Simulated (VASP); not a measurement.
Si2W:

```
W Si
1.0
    -1.60690    1.60690    3.91495
     1.60690   -1.60690    3.91495
     1.60690    1.60690   -3.91495
W Si
1 2
Direct
  0.00000 0.00000 0.00000
  0.66530 0.66530 0.00000
  0.33470 0.33470 0.00000
```

```yaml
Program: VASP 6.6.1
Task: relaxation of cell and atoms
Functional: RPBE
Potentials_or_basis: VASP PAW PBE potentials, release 64 (W_sv, Si)
Cutoff: 600 eV
k_mesh: 12 × 12 × 12
Occupations: fermi-dirac, width 0.05 eV
Spin: no spin polarisation
```

At the start: pressure 5.8 GPa; volume 13.48 Å³/atom.

Where does the relaxation end?

Over 6 steps the energy falls by 6.3 meV/atom and the volume is 13.82 Å³/atom (+2.6 %); space group I4/mmm (No. 139, to 0.1 Å) before and after.

Step by step:
```
step  energy change (eV)  largest force (eV/Å)  pressure (GPa)  volume (Å³)
   1              0.0000                0.1167            5.84        40.44
   2              0.0368                0.1650           -8.78        43.38
   3             -0.0188                0.0054           -0.06        41.49
   4             -0.0188                0.0073            0.04        41.46
   5             -0.0189                0.0018            0.06        41.47
   6             -0.0189                0.0034            0.06        41.47
```

Final structure:
```
W Si
1.0
    -1.62069    1.62069    3.94702
     1.62069   -1.62069    3.94702
     1.62069    1.62069   -3.94702
W Si
1 2
Direct
  0.00000 0.00000 0.00000
  0.66559 0.66559 0.00000
  0.33441 0.33441 0.00000
```

Caveat: the PAW data sets were made with another functional, which shifts forces and pressure a little.

The RPBE cell relaxation behind this (3 atoms in its input) took 11 min on one MPI rank of AMD EPYC 7R43 (Zen 3). The command was `mpirun -np 1 vasp_std > vasp.out`. The host was shared with other jobs.
